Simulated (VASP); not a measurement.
Here is a VASP 6.6.1 calculation.

POSCAR

```
LiHF2
1.0
    2.5474960000     -1.5348990000      0.0000000000
    2.5474960000      1.5348990000      0.0000000000
   -2.5269440000      0.0000000000      4.2015200000
Li H F
1 1 2
Direct
    0.0000000000      0.0000000000      0.0000000000
    0.0000000000      0.0000000000      0.5000000000
    0.2098030000      0.2098030000      0.7507020000
    0.7705698838      0.7705698838      0.2492980000
```

File INCAR.step1:

```
PREC = Accurate
ENCUT = 830
ISMEAR = 0
SIGMA = 0.01
LREAL = F
LASPH = T
NELM = 120
NBANDS = 17
GGA = PE
ALGO = Normal
EDIFF = 1E-5
LWAVE = T
LCHARG = F
GGA_COMPAT = F
```

File INCAR.step2:

```
PREC = Accurate
ENCUT = 830
EDIFF = 1E-6
ISMEAR = 0
SIGMA = 0.01
LREAL = F
LASPH = T
NELM = 120
ALGO = Normal
ISIF = 2
LWAVE = F
LCHARG = F
METAGGA = R2SCAN
LMIXTAU = T
NBANDS = 17
ISTART = 1
GGA_COMPAT = F
```

Contents of KPOINTS:

```
regular mesh
0
Gamma
  4 4 3
```

Potentials or basis: VASP PAW PBE potentials, release 64 (Li_sv, H, F).

Command:

```console
$ cat potpaw_PBE.64/Li_sv/POTCAR potpaw_PBE.64/H/POTCAR potpaw_PBE.64/F/POTCAR > POTCAR
$ cp INCAR.step1 INCAR
$ mpirun -np 1 vasp_std > vasp.out
$ cp INCAR.step2 INCAR
$ mpirun -np 1 vasp_std > vasp.out
```

Question: What does it give for the pressure?

Answer: -3.3 GPa.

Question: What does it give for the band gap on the k mesh?

Answer: 9.34 eV.

Stress tensor (GPa, compression positive):
```
-2.63  0.00 -3.63
 0.00 -3.09  0.00
-3.63  0.00 -4.15
```

Caveat: the k points lie up to 0.63 Å⁻¹ apart; the PAW data sets were made with another functional, which shifts forces and pressure a little.

Timing: the r2SCAN single point behind this (4 atoms in its input) needed 65 s of wall time on one MPI rank of Intel Xeon 8259CL. The host was shared with other jobs.
